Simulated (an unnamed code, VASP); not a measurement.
## MoS2 in VASP and in the unnamed code

Contents of INCAR:

```
PREC = Accurate
ENCUT = 520
EDIFF = 1E-7
ISMEAR = 0
SIGMA = 0.05
LREAL = F
LASPH = T
NELM = 100
ALGO = Normal
ISIF = 2
LWAVE = F
LCHARG = F
GGA = PE
IVDW = 12
NBANDS = 35
```

Contents of KPOINTS:

```
regular mesh
0
Gamma
  12 12 4
```

POSCAR

```
MoS2
1.0
    3.0864000000      0.0000000000      0.0000000000
   -1.5432000000      2.6729008062      0.0000000000
    0.0000000000      0.0000000000     13.1844000000
Mo S
2 4
Direct
    0.6666666667      0.3333333333      0.2501439769
    0.3333333333      0.6666666667      0.7498560231
    0.3333333333      0.6666666667      0.3795985159
    0.6666666667      0.3333333333      0.8793132861
    0.3333333333      0.6666666667      0.1206867139
    0.6666666667      0.3333333333      0.6204014841
```

Input for the unnamed code:

```yaml
crystal:
  lattice:
    - [3.0864, 0.0, 0.0]
    - [-1.5432, 2.6729008062, 0.0]
    - [0.0, 0.0, 13.1844]
  atoms:
    - { symbol: Mo, position: [0.6666666667, 0.3333333333, 0.2501439769] }
    - { symbol: Mo, position: [0.3333333333, 0.6666666667, 0.7498560231] }
    - { symbol: S, position: [0.3333333333, 0.6666666667, 0.3795985159] }
    - { symbol: S, position: [0.6666666667, 0.3333333333, 0.8793132861] }
    - { symbol: S, position: [0.3333333333, 0.6666666667, 0.1206867139] }
    - { symbol: S, position: [0.6666666667, 0.3333333333, 0.6204014841] }
basis:
  ecutwfc: 420
kpoints:
  mp_grid: { grid: [12, 12, 4] }
hamiltonian:
  xc: pbe
  pseudopotentials: { kind: paw, paw: { folder: soft_1 } }
  dispersion: d3bj
scf:
  occupations: { method: gaussian, width: 0.05 }
output:
  forces: true
  stress: true
  eigenvalues: true
```

Alike in both runs: task single point; functional PBE; dispersion D3(BJ); k mesh 12 × 12 × 4; occupations gaussian, width 0.05 eV; no spin polarisation.

```csv
,VASP,unnamed code
version,VASP 6.6.1,unnamed code
potentials or method,"VASP PAW PBE potentials, release 64 (Mo_sv, S)","scalar-relativistic, plane waves, PAW"
plane-wave cutoff (eV),520,420
valence electrons in the cell,52,52
```

|  | VASP | unnamed code | unnamed code less VASP |
| --- | --- | --- | --- |
| gap on the k mesh at the Fermi level (eV) | 0.95 | 0.95 | -0.001 |
| least direct gap on the mesh (eV) | 1.70 | 1.70 | -0.004 |
| pressure (GPa) | -7.4 | -7.3 | +0.09 |
| traceless stress, the component that is largest in VASP (GPa) | -13.42 | -13.38 | +0.040 |
| rms of the force components (eV/Å) | 0.880 | 0.876 | -0.0039 |

Atom by atom the forces differ by 0.004 eV/Å (rms over components).

Run times:

|  | VASP | unnamed code |
| --- | --- | --- |
| wall time | not given | 4.1 s |
| run on | 1 core | 4 threads |
| processor | Intel Xeon Platinum 8488C (Sapphire Rapids) | Arm Neoverse V1 |
| launch command | `mpirun -np 1 vasp_std > vasp.out` | `dft run input.yaml --threads 4 --pin off --max-ram 8192MiB --backend cpu --events-out ev --progress --plain --runs-dir out` |

Each run was timed once on a shared host, so it is rough. A time includes anything else that the run computed. The unnamed code was a development build.
